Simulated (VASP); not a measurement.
# Ca3GeRu (Pm-3m) in VASP: single point with PBEsol

Aim: the single point of Ca3GeRu with PBEsol.

Everything below comes from runs of VASP 6.6.1. Logs are shortened: lines on timing, memory, paths and dates and some standing lists are left out, and cuts for length are marked.

### Step 1. The cell of the first run

The structure is cubic, space group Pm-3m (No. 221). The conventional cell has a = 4.852 Å, b = 4.852 Å, c = 4.852 Å, α = 90.00°, β = 90.00°, γ = 90.00°. Ru (site symmetry m-3m) has 6 Ca at 2.43 Å within 3.2 Å. Within 4.5 Å of Ge (site symmetry m-3m) lie 12 Ca at 3.43 Å and 8 Ru at 4.20 Å. Within 3.2 Å of Ca (site symmetry 4/mmm) lie 2 Ru at 2.43 Å.

### Step 2. Single point, PBEsol

Contents of POSCAR:

```
Ca3GeRu
1.0
    4.8520610000      0.0000000000      0.0000000000
    0.0000000000      4.8520610000      0.0000000000
    0.0000000000      0.0000000000      4.8520610000
Ru Ge Ca
1 1 3
Direct
    0.5000000000      0.5000000000      0.5000000000
    0.0000000000      0.0000000000      0.0000000000
    0.0000000000      0.5000000000      0.5000000000
    0.5000000000      0.0000000000      0.5000000000
    0.5000000000      0.5000000000      0.0000000000
```

Contents of INCAR.step1:

```
  PREC = Accurate
  ENCUT = 410
  EDIFF = 1E-6
  ISMEAR = -1
  SIGMA = 0.1
  LREAL = F
  LASPH = T
  NELM = 120
  ALGO = Normal
  ISIF = 2
  LWAVE = F
  LCHARG = T
  LMAXMIX = 4
  GGA = PS
  NBANDS = 37
  GGA_COMPAT = F
  NEDOS = 2001
  LORBIT = 11
```

Contents of KPOINTS.step1:

```
regular mesh
0
Gamma
  7 7 7
```

Contents of INCAR.step2:

```
  PREC = Accurate
  ENCUT = 410
  EDIFF = 1E-6
  ISMEAR = -5
  SIGMA = 0.1
  LREAL = F
  LASPH = T
  NELM = 120
  ALGO = Normal
  ISIF = 2
  LWAVE = F
  LCHARG = F
  LMAXMIX = 4
  GGA = PS
  LORBIT = 11
  NEDOS = 2001
  ICHARG = 11
  GGA_COMPAT = F
```

Contents of KPOINTS.step2:

```
regular mesh
0
Gamma
  11 11 11
```

Potentials or basis: VASP PAW PBE potentials, release 64 (Ru_pv, Ge_d, Ca_sv).

Run with:

```
$ cat potpaw_PBE.64/Ru_pv/POTCAR potpaw_PBE.64/Ge_d/POTCAR potpaw_PBE.64/Ca_sv/POTCAR > POTCAR
$ cp INCAR.step1 INCAR
$ cp KPOINTS.step1 KPOINTS
$ mpirun -np 1 vasp_std > vasp.out
$ cp INCAR.step2 INCAR
$ cp KPOINTS.step2 KPOINTS
$ mpirun -np 1 vasp_std > vasp.out
```

OUTCAR:

```text
PREC = Accurate
   ENCUT = 410
   EDIFF = 1E-6
   ISMEAR = -5
   LREAL = F
   LASPH = T
   NELM = 120
   ISIF = 2
   GGA = PS
   LORBIT = 11
   ICHARG = 11

 ion  position               nearest neighbor table
   1  0.500  0.500  0.500-   3 2.43   4 2.43   5 2.43   5 2.43   4 2.43   3 2.43
   2  0.000  0.000  0.000-
   3  0.000  0.500  0.500-   1 2.43   1 2.43
   4  0.500  0.000  0.500-   1 2.43   1 2.43
   5  0.500  0.500  0.000-   1 2.43   1 2.43

  LATTYP: Found a simple cubic cell.
 ALAT       =     4.8520610000

  Lattice vectors:

 A1 = (   4.8520610000,   0.0000000000,   0.0000000000)
 A2 = (   0.0000000000,   4.8520610000,   0.0000000000)
 A3 = (   0.0000000000,   0.0000000000,   4.8520610000)

Analysis of symmetry for initial positions (statically):
=====================================================================
 Subroutine PRICEL returns:
 Original cell was already a primitive cell.

 Routine SETGRP: Setting up the symmetry group for a
 simple cubic supercell.

 Subroutine GETGRP returns: Found 48 space group operations
 (whereof 48 operations were pure point group operations)
 out of a pool of 48 trial point group operations.

The static configuration has the point symmetry O_h .

Analysis of symmetry for dynamics (positions and initial velocities):
=====================================================================
 Subroutine PRICEL returns:
 Original cell was already a primitive cell.

 Routine SETGRP: Setting up the symmetry group for a
 simple cubic supercell.

 Subroutine GETGRP returns: Found 48 space group operations
 (whereof 48 operations were pure point group operations)
 out of a pool of 48 trial point group operations.

The dynamic configuration has the point symmetry O_h .

 Subroutine INISYM returns: Found 48 space group operations
 (whereof 48 operations are pure point group operations),
 and found     1 'primitive' translations

----------------------------------------------------------------------------------------

                                     Primitive cell

  volume of cell :     114.2296

  direct lattice vectors                    reciprocal lattice vectors
     4.852061000  0.000000000  0.000000000     0.206097986  0.000000000  0.000000000
     0.000000000  4.852061000  0.000000000     0.000000000  0.206097986  0.000000000
     0.000000000  0.000000000  4.852061000     0.000000000  0.000000000  0.206097986

  length of vectors
[... 95 lines left out ...]
   NFREE  =      0    steps in history (QN), initial steepest desc. (CG)
   ISIF   =      2    stress and relaxation
   ISYM   =      2    0-nonsym 1-usesym 2-fastsym
   POTIM  = 0.5000    time-step for ionic-motion
   TEBEG  =    0.0;   TEEND  =   0.0 temperature during run
   PSTRESS=    0.0 pullay stress
   NELECT =      58.0000    total number of electrons
   NUPDOWN=      -1.0000    fix difference up-down
   EMIN   =  10.00;   EMAX   =-10.00  energy-range for DOS
   EFERMI =   0.00;   METHOD = LEGACY
   ISMEAR =    -5;   SIGMA  =   0.10  broadening in eV -4-tet -1-fermi 0-gaus
   EFERMI_NEDOS =   21; number of points for ismear=-14 and -15
   IALGO  =     38    algorithm
   IMIX   =      4    mixing-type and parameters
     AMIX     =   0.40;   BMIX     =  1.00
     AMIX_MAG =   1.60;   BMIX_MAG =  1.00
  volume/ion in A,a.u.               =      22.85       154.17
  Fermi-wavevector in a.u.,A,eV,Ry     =   1.306044  2.468066 23.208161  1.705752
  Thomas-Fermi vector in A             =   2.436873
   LORBIT       =     11    0 simple, 1 ext, 2 COOP (PROOUT), +10 PAW based schemes
   GGA     = PS    functional components
   LHFCALC =     F    Hartree Fock is set to
   AEXX    =    0.0000 exact exchange contribution
   IVDW    =     0    specifies the selected vdW correction
   LEPSILON=     F    determine dielectric tensor
   LRPA    =     F    only Hartree local field effects (RPA)
 non-spin polarized calculation
 Fermi weights with tetrahedron method with Bloechl corrections
  energy-cutoff  :      410.00
  volume of cell :      114.23
 maximum number of plane-waves:      2206

 number of electron      57.9999993 magnetization

 Free energy of the ion-electron system (eV)
  ---------------------------------------------------
  ext. energy  EPLUGINS =         0.00000000
  ---------------------------------------------------
  free energy    TOTEN  =       -19.10415295 eV

  energy without entropy =      -19.10415295  energy(sigma->0) =      -19.10415295

 E-fermi :   4.5415     XC(G=0): -10.1220

 val. band max:        4.5592187786   @ k =   0.4545   0.1818   0.0909
 cond. band min:       4.5156406343   @ k =   0.2727   0.2727   0.1818
 fundamental gap:     -0.0435781444
 Fermi energy:         4.5415487789

 k-point     1 :       0.0000    0.0000    0.0000
  band No.  band energies     occupation
      1     -36.9487      2.00000
      2     -36.9487      2.00000
      3     -36.9487      2.00000
      4     -35.4111      2.00000
      5     -35.3364      2.00000
      6     -35.3364      2.00000
[... 877 lines left out ...]
     33       7.3497      0.00000
     34       7.4038      0.00000

 [... further k-points ...]
[... 5 lines left out ...]
  --------------------------------------------------------------------------------------
  -------------------------------------------------------------------------------------
  Total        6.5384447      6.5384447      6.5384447      0.0000000     -0.0000000     -0.0000000
  in kB       91.7078019     91.7078019     91.7078019      0.0000000     -0.0000000     -0.0000000
  external PRESSURE =      91.7078019 kB  Pullay stress =       0.0000000 kB

 VOLUME and BASIS-vectors are now :
 -----------------------------------------------------------------------------
  energy-cutoff  :      410.00
  volume of cell :      114.23
      direct lattice vectors                 reciprocal lattice vectors
     4.852061000  0.000000000  0.000000000     0.206097986  0.000000000  0.000000000
     0.000000000  4.852061000  0.000000000     0.000000000  0.206097986  0.000000000
     0.000000000  0.000000000  4.852061000     0.000000000  0.000000000  0.206097986

 POSITION                                       TOTAL-FORCE (eV/Angst)
 -----------------------------------------------------------------------------------
      2.42603      2.42603      2.42603         0.000000      0.000000      0.000000
      0.00000      0.00000      0.00000         0.000000      0.000000      0.000000
      0.00000      2.42603      2.42603         0.000000      0.000000      0.000000
      2.42603      0.00000      2.42603         0.000000      0.000000      0.000000
      2.42603      2.42603      0.00000         0.000000      0.000000      0.000000
 -----------------------------------------------------------------------------------
    total drift:                                0.000000     -0.000000     -0.000000

  FREE ENERGIE OF THE ION-ELECTRON SYSTEM (eV)
  ---------------------------------------------------
  free  energy   TOTEN  =       -19.1041529502 eV

  energy  without entropy=      -19.1041529502  energy(sigma->0) =      -19.10415295

 total charge

# of ion       s       p       d       tot
------------------------------------------
    1        0.312   6.061   6.862  13.235
    2        1.174   1.081   9.960  12.216
    3        2.091   5.829   0.491   8.411
    4        2.091   5.829   0.491   8.411
    5        2.091   5.829   0.491   8.411
--------------------------------------------------
tot          7.758  24.630  18.296  50.684
```

OUTCAR.step1:

```text
PREC = Accurate
   ENCUT = 410
   EDIFF = 1E-6
   ISMEAR = -1
   LREAL = F
   LASPH = T
   NELM = 120
   ISIF = 2
   GGA = PS
   LORBIT = 11

[... 1025 lines left out ...]

  FREE ENERGIE OF THE ION-ELECTRON SYSTEM (eV)
  ---------------------------------------------------
  free  energy   TOTEN  =       -19.1904468729 eV

  energy  without entropy=      -19.0458785001  energy(sigma->0) =      -19.11816269

 total charge

# of ion       s       p       d       tot
------------------------------------------
    1        0.341   6.061   6.864  13.266
    2        1.174   1.053   9.960  12.187
    3        2.092   5.832   0.495   8.419
    4        2.092   5.832   0.495   8.419
    5        2.092   5.832   0.495   8.419
--------------------------------------------------
tot          7.790  24.610  18.310  50.710
```

OSZICAR.step1:

```text
N       E                     dE             d eps       ncg     rms          rms(c)
DAV:   1     0.642601220058E+03    0.64260E+03   -0.26575E+04  1716   0.213E+03
DAV:   2     0.499483182445E+02   -0.59265E+03   -0.57806E+03  1503   0.668E+02
DAV:   3    -0.166225109318E+02   -0.66571E+02   -0.65552E+02  2117   0.154E+02
DAV:   4    -0.214807730570E+02   -0.48583E+01   -0.48111E+01  2184   0.414E+01
DAV:   5    -0.217133431445E+02   -0.23257E+00   -0.23244E+00  2283   0.747E+00    0.101E+01
DAV:   6    -0.208010706695E+02    0.91227E+00   -0.34163E+01  1968   0.254E+01    0.146E+01
DAV:   7    -0.192605328083E+02    0.15405E+01   -0.10214E+01  1702   0.160E+01    0.425E+00
DAV:   8    -0.191925888840E+02    0.67944E-01   -0.75603E-01  1910   0.432E+00    0.222E+00
DAV:   9    -0.191906135261E+02    0.19754E-02   -0.95671E-02  2286   0.162E+00    0.269E-01
DAV:  10    -0.191903511494E+02    0.26238E-03   -0.91272E-03  1912   0.533E-01    0.159E-01
DAV:  11    -0.191904518982E+02   -0.10075E-03   -0.15834E-03  1758   0.254E-01    0.512E-02
DAV:  12    -0.191904465680E+02    0.53302E-05   -0.13822E-04  1984   0.859E-02    0.181E-02
DAV:  13    -0.191904468729E+02   -0.30487E-06   -0.77207E-06  1678   0.170E-02
   1 F= -.19190447E+02 E0= -.19118163E+02  d E =-.144568E+00
```

It took 1.9 min on 1 thread of Intel Xeon Platinum 8259CL at 2.50GHz (Skylake/Cascade Lake), shared host; peak memory 0.27 GiB.

Results:

```
Valence electrons inside the program's atomic spheres : Ru 13.23; Ge 12.22; Ca 8.41
```

Levels at points of the mesh, in eV from the Fermi level:
```
           k point  band 26  band 27  band 28  band 29  band 30  band 31  band 32  band 33
(0.00, 0.00, 0.00)    -2.42    -2.30    -0.03    -0.03    -0.03     0.84     0.84     2.56
```

Caveat: the PAW data sets were made with another functional, which shifts forces and pressure a little.
